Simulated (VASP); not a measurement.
Write the native input for VASP 6.6.1 that does the following.

- Task: relaxation of cell and atoms
- Functional: PBE
- Potentials or basis: VASP PAW PBE potentials, release 64 (Cs_sv, Ta_pv)
- Cutoff: 600 eV
- k mesh: 6 × 6 × 4
- Occupations: gaussian, width 0.1 eV
- Spin: no spin polarisation
- Dipole correction: no
- Further INCAR settings: ALGO = Fast; EDIFF = 1e-07; IBRION = 2; EDIFFG = -0.04; NSW = 90; ISIF = 3

The structure of Cs2Ta lies in POSCAR:

```
Cs2Ta
1.0
    5.4682090643      0.0000000000      0.0000000000
   -2.7341045322      4.7356079629      0.0000000000
    0.0000000000      0.0000000000      3.8461424959
Cs Ta
2 1
Direct
    0.3333333333      0.6666666667      0.5000000000
    0.6666666667      0.3333333333      0.5000000000
    0.0000000000      0.0000000000      0.0000000000
```

The input as run:

INCAR

```
PREC = Accurate ; ENCUT = 600
EDIFF = 1E-7 ; ISMEAR = 0
SIGMA = 0.1 ; LREAL = F
LASPH = T ; NELM = 80
ALGO = Fast ; ISIF = 3
LWAVE = F ; LCHARG = F
GGA = PE ; IBRION = 2
NSW = 90 ; EDIFFG = -0.04
```

KPOINTS

```
Automatic mesh
0
Gamma
  6 6 4
```

Potentials or basis: VASP PAW PBE potentials, release 64 (Cs_sv, Ta_pv).

The run is started by

```sh
$ cat potpaw_PBE.64/Cs_sv/POTCAR potpaw_PBE.64/Ta_pv/POTCAR > POTCAR
$ mpirun -np 1 vasp_std > vasp.out
```

It gave:

```
Relaxed volume                        : 42.09 Å³/atom
Relaxed cell                          : a = 6.709 Å, b = 6.709 Å, c = 3.240 Å, α = 90.00°, β = 90.00°, γ = 120.00°
Space group after relaxing (to 0.1 Å) : P6/mmm (No. 191)
Energy gained by relaxing             : 514.6 meV/atom
Ionic steps                           : 10
Pressure after relaxing               : 0.0 GPa
Band gap on the k mesh                : zero (an odd number of electrons rules out a gap without spin polarisation)
```

Caveat: the k points lie up to 0.48 Å⁻¹ apart in the final cell, too coarse for converged energies and pressures of a metal; the volume moved by over 15 % at a fixed basis, so the end points are rough; spin-orbit coupling is left out, which moves the levels of the heavy elements.

Wall time 24 min on 1 thread of Intel Xeon 8259CL (shared host), peak memory 0.26 GiB.
